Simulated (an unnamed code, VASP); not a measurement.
## One calculation of Pb, two programs

INCAR

```
SYSTEM = Pb
PREC = Accurate ; ENCUT = 500
EDIFF = 1E-6 ; ISMEAR = 0
SIGMA = 0.05 ; LREAL = .False.
LASPH = .True. ; NELM = 200
ALGO = Normal ; ISIF = 2
LWAVE = .False. ; LCHARG = .False.
MAGMOM = 0 0 0 ; LORBIT = 11
LSORBIT = .True. ; GGA_COMPAT = .False.
LORBMOM = .True. ; GGA = PE
NBANDS = 25
```

Contents of KPOINTS:

```
Automatic mesh
0
Gamma
  14 14 14
  0 0 0
```

Contents of POSCAR:

```
Pb
1.0
    0.0000000000      2.5212292213      2.5212292213
    2.5212292213      0.0000000000      2.5212292213
    2.5212292213      2.5212292213      0.0000000000
Pb
1
Direct
    0.0000000000      0.0000000000      0.0000000000
```

Input for the unnamed code:

```yaml
crystal:
  lattice:
    - [0.0, 2.5212292213, 2.5212292213]
    - [2.5212292213, 0.0, 2.5212292213]
    - [2.5212292213, 2.5212292213, 0.0]
  atoms:
    - { symbol: Pb, position: [0.0, 0.0, 0.0] }
basis:
  ecutwfc: 600
  ecutrho_ratio: 5
kpoints:
  mp_grid: { grid: [14, 14, 14] }
hamiltonian:
  xc: pbe
scf:
  occupations: { method: gaussian, width: 0.05 }
output:
  forces: true
  stress: true
  eigenvalues: true
  populations: true
magnetization:
  noncollinear: true
  spin_orbit: true
```

Alike in both runs: task single point; functional PBE; k mesh 14 × 14 × 14; occupations gaussian, width 0.05 eV; non-collinear spin, spin-orbit coupling.

|  | VASP | unnamed code |
| --- | --- | --- |
| version | VASP 6.6.1 | unnamed code |
| potentials or method | VASP PAW PBE potentials, release 64 (Pb_d) | plane waves, PAW |
| plane-wave cutoff (eV) | 500 | 600 |
| valence electrons in the cell | 14 | 14 |

|  | VASP | unnamed code | unnamed code less VASP |
| --- | --- | --- | --- |
| pressure (GPa) | 0.0 | 0.0 | -0.03 |

With one functional, cell and mesh, what is left measures potentials, basis and numerics.
